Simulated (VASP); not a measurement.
# Ge2BiP3 (P-4m2) in VASP: further runs, part 2 of 2

VASP 6.6.1. Earlier steps stand in the parts before.

## (3) Single point, PBE

INCAR reads:

```
SYSTEM = Ge2BiP3
  PREC = Accurate
  ENCUT = 520
  EDIFF = 1E-6
  ISMEAR = 0
  SIGMA = 0.2
  LREAL = .False.
  LASPH = .True.
  NELM = 80
  ALGO = Normal
  ISIF = 2
  LWAVE = .False.
  LCHARG = .False.
  GGA = PE
  NBANDS = 70
```

KPOINTS reads:

```
regular mesh
0
Gamma
  6 6 2
  0 0 0
```

POSCAR reads:

```
Ge2BiP3
1.0
    3.7784527153      0.0000000000      0.0000000000
    0.0000000000      3.7784527153      0.0000000000
    0.0000000000      0.0000000000     18.6386072786
Ge Bi P
4 2 6
Direct
    0.5000000000      0.0000000000      0.3100200821
    0.5000000000      0.0000000000      0.8100200821
    0.0000000000      0.5000000000      0.1899799179
    0.0000000000      0.5000000000      0.6899799179
    0.5000000000      0.5000000000      0.0000000000
    0.5000000000      0.5000000000      0.5000000000
    0.5000000000      0.0000000000      0.1790171324
    0.5000000000      0.0000000000      0.6790171324
    1.0000000000      0.5000000000      0.3209828676
    0.0000000000      0.5000000000      0.8209828676
    0.0000000000      0.0000000000      0.0000000000
    0.0000000000      0.0000000000      0.5000000000
```

Potentials or basis: VASP PAW PBE potentials, release 64 (Ge_d, Bi_d, P).

Run with:

```sh
> cat potpaw_PBE.64/Ge_d/POTCAR potpaw_PBE.64/Bi_d/POTCAR potpaw_PBE.64/P/POTCAR > POTCAR
> mpirun -np 1 vasp_std > vasp.out
```

OUTCAR:

```text
SYSTEM = Ge2BiP3
   PREC = Accurate
   ENCUT = 520
   EDIFF = 1E-6
   ISMEAR = 0
   LREAL = .False.
   LASPH = .True.
   NELM = 80
   ISIF = 2
   GGA = PE

 ion  position               nearest neighbor table
   1  0.500  0.000  0.310-   7 2.44   9 2.68   9 2.68   9 2.68   9 2.68
   2  0.500  0.000  0.810-   8 2.44  10 2.68  10 2.68  10 2.68  10 2.68
   3  0.000  0.500  0.190-   9 2.44   7 2.68   7 2.68   7 2.68   7 2.68
   4  0.000  0.500  0.690-  10 2.44   8 2.68   8 2.68   8 2.68   8 2.68
   5  0.500  0.500  0.000-  11 2.67  11 2.67  11 2.67  11 2.67
   6  0.500  0.500  0.500-  12 2.67  12 2.67  12 2.67  12 2.67
   7  0.500  0.000  0.179-   1 2.44   3 2.68   3 2.68   3 2.68   3 2.68
   8  0.500  0.000  0.679-   2 2.44   4 2.68   4 2.68   4 2.68   4 2.68
   9  0.000  0.500  0.321-   3 2.44   1 2.68   1 2.68   1 2.68   1 2.68
  10  0.000  0.500  0.821-   4 2.44   2 2.68   2 2.68   2 2.68   2 2.68
  11  0.000  0.000  0.000-   5 2.67   5 2.67   5 2.67   5 2.67
  12  0.000  0.000  0.500-   6 2.67   6 2.67   6 2.67   6 2.67
[... 7 lines left out ...]
 A1 = (   3.7784527153,   0.0000000000,   0.0000000000)
 A2 = (   0.0000000000,   3.7784527153,   0.0000000000)
 A3 = (   0.0000000000,   0.0000000000,  18.6386072786)

[... 1665 lines left out ...]

------------------------ aborting loop because EDIFF is reached ----------------------------------------

  FORCE on cell =-STRESS in cart. coord.  units (eV):
  Direction    XX          YY          ZZ          XY          YZ          ZX
  --------------------------------------------------------------------------------------
  -------------------------------------------------------------------------------------
  Total        0.3427247      0.3427247     -1.8770737      0.0000000     -0.0000000      0.0000000
  in kB        2.0635478      2.0635478    -11.3018742      0.0000000     -0.0000000      0.0000000
  external PRESSURE =      -2.3915929 kB  Pullay stress =       0.0000000 kB

 VOLUME and BASIS-vectors are now :
 -----------------------------------------------------------------------------
  energy-cutoff  :      520.00
  volume of cell :      266.10
      direct lattice vectors                 reciprocal lattice vectors
     3.778452715  0.000000000  0.000000000     0.264658598  0.000000000  0.000000000
     0.000000000  3.778452715  0.000000000     0.000000000  0.264658598  0.000000000
     0.000000000  0.000000000 18.638607279     0.000000000  0.000000000  0.053652077

 POSITION                                       TOTAL-FORCE (eV/Angst)
 -----------------------------------------------------------------------------------
      1.88923      0.00000      5.77834         0.000000     -0.000000     -0.019239
      1.88923      0.00000     15.09765        -0.000000     -0.000000     -0.019239
      0.00000      1.88923      3.54096         0.000000      0.000000      0.019239
      0.00000      1.88923     12.86026         0.000000      0.000000      0.019239
      1.88923      1.88923      0.00000         0.000000     -0.000000      0.000000
      1.88923      1.88923      9.31930         0.000000     -0.000000      0.000000
      1.88923      0.00000      3.33663         0.000000      0.000000      0.257022
      1.88923      0.00000     12.65593         0.000000      0.000000      0.257022
      0.00000      1.88923      5.98267         0.000000      0.000000     -0.257022
      0.00000      1.88923     15.30198         0.000000      0.000000     -0.257022
      0.00000      0.00000      0.00000         0.000000      0.000000      0.000000
      0.00000      0.00000      9.31930         0.000000      0.000000      0.000000
 -----------------------------------------------------------------------------------
    total drift:                                0.000000      0.000000      0.000000

  FREE ENERGIE OF THE ION-ELECTRON SYSTEM (eV)
  ---------------------------------------------------
  free  energy   TOTEN  =       -53.7096061513 eV

  energy  without entropy=      -53.5941710026  energy(sigma->0) =      -53.65188858
```

OSZICAR:

```text
N       E                     dE             d eps       ncg     rms          rms(c)
DAV:   1     0.148527510263E+04    0.14853E+04   -0.51700E+04  3626   0.317E+03
DAV:   2     0.287070239689E+03   -0.11982E+04   -0.11494E+04  2800   0.104E+03
DAV:   3    -0.237879729176E+02   -0.31086E+03   -0.29930E+03  3074   0.275E+02
DAV:   4    -0.539844423966E+02   -0.30196E+02   -0.29456E+02  3362   0.918E+01
DAV:   5    -0.551756155101E+02   -0.11912E+01   -0.11786E+01  3522   0.187E+01    0.911E+00
DAV:   6    -0.537304739452E+02    0.14451E+01   -0.33620E+00  3494   0.714E+00    0.504E+00
DAV:   7    -0.537300294071E+02    0.44454E-03   -0.10717E+00  3690   0.315E+00    0.201E+00
DAV:   8    -0.537107092602E+02    0.19320E-01   -0.17358E-01  3402   0.188E+00    0.775E-01
DAV:   9    -0.537102055808E+02    0.50368E-03   -0.22907E-02  3482   0.508E-01    0.248E-01
DAV:  10    -0.537096859074E+02    0.51967E-03   -0.76642E-03  3580   0.397E-01    0.145E-01
DAV:  11    -0.537096081809E+02    0.77727E-04   -0.12640E-03  3320   0.143E-01    0.800E-02
DAV:  12    -0.537096104242E+02   -0.22433E-05   -0.15650E-04  3686   0.587E-02    0.269E-02
DAV:  13    -0.537096063275E+02    0.40967E-05   -0.30092E-05  3170   0.213E-02    0.154E-02
DAV:  14    -0.537096061513E+02    0.17621E-06   -0.56658E-06  2678   0.106E-02
   1 F= -.53709606E+02 E0= -.53651889E+02  d E =-.115435E+00
```

Wall time 6.3 min (1 thread of Intel Xeon 8481C, shared host); peak memory 0.5 GiB.

What came out:

```
Free energy            : -53.7096 eV
Pressure               : -0.2 GPa
Largest force          : 0.257 eV/Å
Band gap on the k mesh : zero (bands 58 and 59 overlap by 1.57 eV)
```

Forces in eV/Å, atoms in the order of the input:
```
Ge   0.000  0.000 -0.019
Ge   0.000  0.000 -0.019
Ge   0.000  0.000  0.019
Ge   0.000  0.000  0.019
Bi   0.000  0.000  0.000
Bi   0.000  0.000  0.000
P    0.000  0.000  0.257
P    0.000  0.000  0.257
P    0.000  0.000 -0.257
P    0.000  0.000 -0.257
P    0.000  0.000  0.000
P    0.000  0.000  0.000
```

Stress tensor (GPa, compression positive):
```
 0.21  0.00  0.00
 0.00  0.21  0.00
 0.00  0.00 -1.13
```

Levels at points of the mesh, in eV from the Fermi level:
```
           k point  band 55  band 56  band 57  band 58  band 59  band 60  band 61  band 62
(0.00, 0.00, 0.00)    -1.09    -1.09    -1.03    -1.03    -0.01     0.60     2.38     2.54
(0.50, 0.00, 0.00)    -0.26     0.21     0.77     0.77     0.81     0.90     0.91     0.92
(0.50, 0.50, 0.00)    -1.52    -1.52    -1.27    -1.27    -0.75    -0.50     0.06     0.52
(0.00, 0.00, 0.50)    -1.06    -1.06    -1.06    -1.06     0.40     0.40     2.45     2.45
(0.50, 0.00, 0.50)    -0.30    -0.30     0.82     0.82     0.82     0.82     0.85     0.85
(0.50, 0.50, 0.50)    -1.40    -1.40    -1.40    -1.40    -0.63    -0.63     0.28     0.28
```

Caveat: spin-orbit coupling is left out, which moves the levels of the heavy elements; this functional lacks dispersion, which binds layers or chains, so the pressure and a relaxed spacing across them are unreliable.
